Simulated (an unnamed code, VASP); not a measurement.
# One calculation of CdO, two programs

File POSCAR:

```
CdO
1.0
    0.0000000000      2.3530040406      2.3530040406
    2.3530040406      0.0000000000      2.3530040406
    2.3530040406      2.3530040406      0.0000000000
Cd O
1 1
Direct
    0.0000000000      0.0000000000      0.0000000000
    0.5000000000      0.5000000000      0.5000000000
```

The input INCAR.step1:

```
ALGO = Normal
EDIFF = 1E-5
ENCUT = 770
GGA = PE
GGA_COMPAT = False
ISMEAR = -1
LASPH = True
LCHARG = False
LREAL = False
LWAVE = True
NBANDS = 20
NELM = 120
PREC = Accurate
SIGMA = 0.02
```

Contents of INCAR.step2:

```
ALGO = Normal
EDIFF = 1E-6
ENCUT = 770
GGA_COMPAT = False
ISIF = 2
ISMEAR = -1
ISTART = 1
LASPH = True
LCHARG = False
LMIXTAU = True
LREAL = False
LWAVE = False
METAGGA = R2SCAN
NBANDS = 20
NELM = 120
PREC = Accurate
SIGMA = 0.02
```

Contents of KPOINTS:

```
k-points
0
Gamma
  10 10 10
```

Input for the unnamed code:

```yaml
crystal:
  lattice:
    - [0.0, 2.3530040406, 2.3530040406]
    - [2.3530040406, 0.0, 2.3530040406]
    - [2.3530040406, 2.3530040406, 0.0]
  atoms:
    - { symbol: Cd, position: [0.0, 0.0, 0.0] }
    - { symbol: O, position: [0.5, 0.5, 0.5] }
kpoints:
  mp_grid: { grid: [10, 10, 10] }
  band_path:
    path:
      - [0.0, 0.0, 0.0]
      - [0.5, 0.0, 0.5]
      - [0.625, 0.25, 0.625]
      - [0.375, 0.375, 0.75]
      - [0.5, 0.5, 0.5]
      - [0.5, 0.25, 0.75]
    npoints: 1
hamiltonian:
  xc: r2scan
scf:
  occupations: { method: fermi_dirac, width: 0.02 }
  n_extra_bands: 4
output:
  forces: true
  stress: true
  eigenvalues: true
```

Alike in both runs: task single point; functional r2SCAN; k mesh 10 × 10 × 10; occupations fermi-dirac, width 0.02 eV; no spin polarisation.

|  | VASP | unnamed code |
| --- | --- | --- |
| version | VASP 6.6.1 | unnamed code |
| potentials or method | VASP PAW PBE potentials, release 64 (Cd_sv_GW, O) | plane waves, PAW |
| plane-wave cutoff (eV) | 770 | 500 |
| valence electrons in the cell | 26 | 26 |

```csv
,VASP,unnamed code,unnamed code less VASP
pressure (GPa),-0.4,0.0,+0.38
```

VASP's potentials were made for PBE, not for r2SCAN.

Run times:

- unnamed code: 1.7 s of wall time on 2 threads of an Arm Neoverse V2, started by `dft run input.yaml --threads 2 --pin off --max-ram 3686MiB --backend cpu --events-out ev --progress --plain --runs-dir out`.

Each time is that of a single run on a shared host, so it is rough. A time includes anything else that the run computed. The unnamed code was a development build. These times show the scale of the cost.
